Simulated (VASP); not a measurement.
# InSe in VASP: single point with PBEsol+D3(BJ)

Aim: the single point of InSe with PBEsol+D3(BJ).

All numbers are computed with VASP 6.6.1; they aren't measurements. Logs are shortened: lines on timing, memory, paths and dates and some standing lists are left out, and cuts for length are marked.

## Step 1: The cell of the first run

The cell holds a sheet with vacuum, 4 atoms: a = 3.950 Å, b = 3.950 Å, c = 34.520 Å, α = 90.00°, β = 90.00°, γ = 120.00°.

## Step 2: Single point, PBEsol+D3(BJ)

INCAR reads:

```
PREC     = Accurate       # precision mode
ENCUT    = 400            # plane-wave cutoff, eV
EDIFF    = 1E-6           # SCF threshold, eV
ISMEAR   = 0              # smearing method
SIGMA    = 0.03           # smearing width, eV
LREAL    = False          # projectors in reciprocal space
LASPH    = True           # aspherical terms in the spheres
NELM     = 120            # most SCF steps
ALGO     = Normal         # electronic algorithm
ISIF     = 2              # what is computed and relaxed
LWAVE    = False          # write WAVECAR
LCHARG   = False          # write CHGCAR
LDIPOL   = True         
IDIPOL   = 3            
DIPOL    = 0.5 0.5 0.280
GGA      = PS             # functional
IVDW     = 12             # dispersion correction
NBANDS   = 27             # bands
GGA_COMPAT= False        
NELMDL   = -8
```

KPOINTS reads:

```
Automatic mesh
0
Gamma
  12 12 1
```

POSCAR reads:

```
InSe
1.0
    3.9499754707      0.0000000000      0.0000000000
   -1.9749877354      3.4207791020      0.0000000000
    0.0000000000      0.0000000000     34.5200000026
Se In
2 2
Direct
    0.6666666667      0.3333333333      0.2028583862
    0.6666666667      0.3333333333      0.3579759128
    0.3333333333      0.6666666667      0.2405375078
    0.3333333333      0.6666666667      0.3202967911
```

Potentials or basis: VASP PAW PBE potentials, release 64 (Se, In_d).

Started as:

```sh
cat potpaw_PBE.64/Se/POTCAR potpaw_PBE.64/In_d/POTCAR > POTCAR
mpirun -np 1 vasp_std > vasp.out
```

OUTCAR:

```text
PREC = Accurate
   ENCUT = 400
   EDIFF = 1E-6
   ISMEAR = 0
   LREAL = False
   LASPH = True
   NELM = 120
   ISIF = 2
   GGA = PS
   IVDW = 12
   NELMDL = -8
 IVDW          = 12

 ion  position               nearest neighbor table
   1  0.667  0.333  0.203-   3 2.63   3 2.63   3 2.63
   2  0.667  0.333  0.358-   4 2.63   4 2.63   4 2.63
   3  0.333  0.667  0.241-   1 2.63   1 2.63   1 2.63   4 2.75
   4  0.333  0.667  0.320-   2 2.63   2 2.63   2 2.63   3 2.75

  LATTYP: Found a hexagonal cell.
 ALAT       =     3.9499754707
 C/A-ratio  =     8.7392947776

  Lattice vectors:

 A1 = (   3.9499754707,   0.0000000000,   0.0000000000)
 A2 = (  -1.9749877354,   3.4207791020,   0.0000000000)
 A3 = (   0.0000000000,   0.0000000000,  34.5200000026)

Analysis of symmetry for initial positions (statically):
=====================================================================
 Subroutine PRICEL returns:
 Original cell was already a primitive cell.

 Routine SETGRP: Setting up the symmetry group for a
 hexagonal supercell.

 Subroutine GETGRP returns: Found 12 space group operations
 (whereof  6 operations were pure point group operations)
 out of a pool of 24 trial point group operations.

The static configuration has the point symmetry C_3v.
 The point group associated with its full space group is D_3h.

Analysis of symmetry for dynamics (positions and initial velocities):
=====================================================================
 Subroutine PRICEL returns:
 Original cell was already a primitive cell.

 Routine SETGRP: Setting up the symmetry group for a
 hexagonal supercell.

 Subroutine GETGRP returns: Found 12 space group operations
 (whereof  6 operations were pure point group operations)
 out of a pool of 24 trial point group operations.

The dynamic configuration has the point symmetry C_3v.
 The point group associated with its full space group is D_3h.

 Subroutine INISYM returns: Found 12 space group operations
 (whereof  6 operations are pure point group operations),
 and found     1 'primitive' translations

----------------------------------------------------------------------------------------

                                     Primitive cell

  volume of cell :     466.4340

  direct lattice vectors                    reciprocal lattice vectors
     3.949975471  0.000000000  0.000000000     0.253166129  0.146165533  0.000000000
    -1.974987735  3.420779102  0.000000000     0.000000000  0.292331066  0.000000000
     0.000000000  0.000000000 34.520000003     0.000000000  0.000000000  0.028968714

  length of vectors
     3.949975471  3.949975471 34.520000003     0.292331066  0.292331066  0.028968714

  position of ions in fractional coordinates (direct lattice)
     0.666666667  0.333333333  0.202858386
     0.666666667  0.333333333  0.357975913
     0.333333333  0.666666667  0.240537508
     0.333333333  0.666666667  0.320296791

  ion indices of the primitive-cell ions
   primitive index   ion index
                 1           1
                 2           2
                 3           3
                 4           4

----------------------------------------------------------------------------------------

 KPOINTS: Automatic mesh

Automatic generation of k-mesh.
 Grid dimensions read from file:
 generate k-points for:   12   12    1

 Generating k-lattice:

  Cartesian coordinates                     Fractional coordinates (reciprocal lattice)
     0.021097177  0.012180461  0.000000000     0.083333333  0.000000000  0.000000000
     0.000000000  0.024360922  0.000000000     0.000000000  0.083333333  0.000000000
     0.000000000  0.000000000  0.028968714     0.000000000  0.000000000  1.000000000

  Length of vectors
     0.024360922  0.024360922  0.028968714

  Shift w.r.t. Gamma in fractional coordinates (k-lattice)
     0.000000000  0.000000000  0.000000000

 Subroutine IBZKPT returns following result:
 ===========================================

 Found     19 irreducible k-points:

 Following reciprocal coordinates:
            Coordinates               Weight
  0.000000  0.000000  0.000000      1.000000
  0.083333  0.000000  0.000000      6.000000
  0.166667  0.000000  0.000000      6.000000
  0.250000  0.000000  0.000000      6.000000
  0.333333 -0.000000  0.000000      6.000000
  0.416667  0.000000  0.000000      6.000000
[... 11 lines left out ...]
  0.333333  0.250000  0.000000     12.000000
  0.333333  0.333333  0.000000      2.000000
   k-points           NKPTS =     19   k-points in BZ     NKDIM =     19   number of bands    NBANDS=     27
   number of dos      NEDOS =    301   number of ions     NIONS =      4
   total plane-waves  NPLWV = 188160
   dimension x,y,z NGX =    28 NGY =   28 NGZ =  240
   dimension x,y,z NGXF=    56 NGYF=   56 NGZF=  480
   ions per type =               2   2
   NGX,Y,Z   is equivalent  to a cutoff of  11.78, 11.78, 11.56 a.u.
   NGXF,Y,Z  is equivalent  to a cutoff of  23.57, 23.57, 23.12 a.u.
 SYSTEM =  unknown system
   PREC   = accura    normal or accurate (medium, high low for compatibility)
   ISTART =      0    job   : 0-new  1-cont  2-samecut
   ICHARG =      2    charge: 1-file 2-atom 10-const
   ISPIN  =      1    spin polarized calculation?
   LNONCOLLINEAR =      F non collinear calculations
   LSORBIT =      F    spin-orbit coupling
   LASPH  =      T    aspherical Exc in radial PAW
   ENCUT  =  400.0 eV  29.40 Ry    5.42 a.u.   6.44  6.44 56.29*2*pi/ulx,y,z
   NELM   =    120;   NELMIN=  2; NELMDL= -8     # of ELM steps
   EDIFF  = 0.1E-05   stopping-criterion for ELM
   LREAL  =      F    real-space projection
   EDIFFG = 0.1E-04   stopping-criterion for IOM
   NSW    =      0    number of steps for IOM
   IBRION =     -1    ionic relax: 0-MD 1-quasi-New 2-CG
   NFREE  =      0    steps in history (QN), initial steepest desc. (CG)
   ISIF   =      2    stress and relaxation
   ISYM   =      2    0-nonsym 1-usesym 2-fastsym
   POTIM  = 0.5000    time-step for ionic-motion
   TEBEG  =    0.0;   TEEND  =   0.0 temperature during run
   PSTRESS=    0.0 pullay stress
   NELECT =      38.0000    total number of electrons
   NUPDOWN=      -1.0000    fix difference up-down
   EMIN   =  10.00;   EMAX   =-10.00  energy-range for DOS
   EFERMI =   0.00;   METHOD = LEGACY
   ISMEAR =     0;   SIGMA  =   0.03  broadening in eV -4-tet -1-fermi 0-gaus
   EFERMI_NEDOS =   21; number of points for ismear=-14 and -15
   IALGO  =     38    algorithm
   IMIX   =      4    mixing-type and parameters
     AMIX     =   0.40;   BMIX     =  1.00
     AMIX_MAG =   1.60;   BMIX_MAG =  1.00
  volume/ion in A,a.u.               =     116.61       786.91
  Fermi-wavevector in a.u.,A,eV,Ry     =   0.709696  1.341132  6.852833  0.503669
  Thomas-Fermi vector in A             =   1.796347
   LORBIT       =      0    0 simple, 1 ext, 2 COOP (PROOUT), +10 PAW based schemes
   GGA     = PS    functional components
   LHFCALC =     F    Hartree Fock is set to
   AEXX    =    0.0000 exact exchange contribution
   IVDW    =    12    specifies the selected vdW correction
   LEPSILON=     F    determine dielectric tensor
   LRPA    =     F    only Hartree local field effects (RPA)
 non-spin polarized calculation
 Gauss-broadening in eV      SIGMA  =   0.03
  energy-cutoff  :      400.00
  volume of cell :      466.43
 maximum number of plane-waves:      8539
 NGX is ok and might be reduce to    28

 dipolmoment           0.000000      0.000000     -0.000005 electrons x Angstroem

 number of electron      38.0000009 magnetization

 dipolmoment           0.000000      0.000000      0.000004 electrons x Angstroem

 Free energy of the ion-electron system (eV)
  ---------------------------------------------------
  ext. energy  EPLUGINS =         0.00000000
  ---------------------------------------------------
  free energy    TOTEN  =       -15.54771931 eV

  energy without entropy =      -15.54771931  energy(sigma->0) =      -15.54771931

 E-fermi :  -3.5540     XC(G=0):  -2.5375

 val. band max:       -3.7590033911   @ k =   0.1667   0.0000   0.0000
 cond. band min:      -1.9241331463   @ k =   0.0000   0.0000   0.0000
 fundamental gap:      1.8348702448
 Fermi energy:        -3.5540306156

 k-point     1 :       0.0000    0.0000    0.0000
  band No.  band energies     occupation
      1     -17.6899      2.00000
      2     -17.4814      2.00000
      3     -17.4814      2.00000
      4     -17.3862      2.00000
      5     -17.3862      2.00000
      6     -17.3772      2.00000
[... 19 lines left out ...]
     26       2.3527      0.00000
     27       2.5002      0.00000

 k-point     2 :       0.0833    0.0000    0.0000
  band No.  band energies     occupation
      1     -17.6897      2.00000
      2     -17.5140      2.00000
      3     -17.4801      2.00000
      4     -17.4253      2.00000
      5     -17.3804      2.00000
      6     -17.3795      2.00000
[... 19 lines left out ...]
     26       2.4422      0.00000
     27       2.4525      0.00000

 k-point     3 :       0.1667    0.0000    0.0000
  band No.  band energies     occupation
      1     -17.6953      2.00000
      2     -17.5808      2.00000
      3     -17.5102      2.00000
      4     -17.4780      2.00000
      5     -17.3859      2.00000
      6     -17.3647      2.00000
[... 19 lines left out ...]
     26       2.3770      0.00000
     27       2.6971      0.00000

 k-point     4 :       0.2500    0.0000    0.0000
  band No.  band energies     occupation
      1     -17.7304      2.00000
      2     -17.6221      2.00000
      3     -17.5979      2.00000
      4     -17.4772      2.00000
      5     -17.3945      2.00000
      6     -17.3432      2.00000
[... 19 lines left out ...]
     26       2.6481      0.00000
     27       3.1252      0.00000
[... 366 lines left out ...]
      4     -17.4982      2.00000
      5     -17.3881      2.00000
      6     -17.3245      2.00000
[... 19 lines left out ...]
     26       3.8930      0.00000
     27       4.0199      0.00000

 k-point    18 :       0.3333    0.2500    0.0000
  band No.  band energies     occupation
      1     -17.8372      2.00000
      2     -17.7319      2.00000
      3     -17.6226      2.00000
      4     -17.5040      2.00000
      5     -17.3835      2.00000
      6     -17.3254      2.00000
[... 19 lines left out ...]
     26       4.2114      0.00000
     27       4.2161      0.00000

 k-point    19 :       0.3333    0.3333    0.0000
  band No.  band energies     occupation
      1     -17.8400      2.00000
      2     -17.7364      2.00000
      3     -17.6218      2.00000
      4     -17.5082      2.00000
      5     -17.3766      2.00000
      6     -17.3319      2.00000
[... 19 lines left out ...]
     26       4.1366      0.00000
     27       4.4281      0.00000

------------------------ aborting loop because EDIFF is reached ----------------------------------------

 vacuum level on the upper side and lower side of the slab       (xc-potential included)        -0.006        -0.006

 Edisp (eV)   -0.83411

 E8    (eV) :    -0.5867

  FORCE on cell =-STRESS in cart. coord.  units (eV):
  Direction    XX          YY          ZZ          XY          YZ          ZX
  --------------------------------------------------------------------------------------
  -------------------------------------------------------------------------------------
  Total       0.02453     0.02453     0.01066    -0.00000     0.00000     0.00000
  in kB       0.08425     0.08425     0.03660    -0.00000     0.00000     0.00000
  external pressure =        0.07 kB  Pullay stress =        0.00 kB

 VOLUME and BASIS-vectors are now :
 -----------------------------------------------------------------------------
  energy-cutoff  :      400.00
  volume of cell :      466.43
      direct lattice vectors                 reciprocal lattice vectors
     3.949975471  0.000000000  0.000000000     0.253166129  0.146165533  0.000000000
    -1.974987735  3.420779102  0.000000000     0.000000000  0.292331066  0.000000000
     0.000000000  0.000000000 34.520000003     0.000000000  0.000000000  0.028968714

 POSITION                                       TOTAL-FORCE (eV/Angst)
 -----------------------------------------------------------------------------------
      1.97499      1.14026      7.00267         0.000000      0.000000     -0.020834
      1.97499      1.14026     12.35733         0.000000      0.000000      0.020834
     -0.00000      2.28052      8.30335        -0.000000     -0.000000      0.019989
     -0.00000      2.28052     11.05665        -0.000000     -0.000000     -0.019989
 -----------------------------------------------------------------------------------
    total drift:                                0.000001     -0.000000     -0.000056

  FREE ENERGIE OF THE ION-ELECTRON SYSTEM (eV)
  ---------------------------------------------------
  free  energy   TOTEN  =       -16.3818273735 eV

  energy  without entropy=      -16.3818273735  energy(sigma->0) =      -16.38182737

 vacuum level on the upper side and lower side of the slab         2.292         2.292
```

Wall time 4.5 min (1 thread of Intel Xeon (Emerald Rapids), shared host); peak memory 0.52 GiB.

Results:

```
Free energy                : -16.3818 eV
Largest force              : 0.021 eV/Å
Band gap on the k mesh     : 1.83 eV (least direct gap 1.92 eV)
Dispersion energy per atom : -0.209 eV
```

Forces in eV/Å, atoms in the order of the input:
```
Se   0.000  0.000 -0.021
Se   0.000  0.000  0.021
In   0.000  0.000  0.020
In   0.000  0.000 -0.020
```

Caveat: the PAW data sets were made with another functional, which shifts forces and pressure a little; spin-orbit coupling is left out, which moves the levels of the heavy elements.
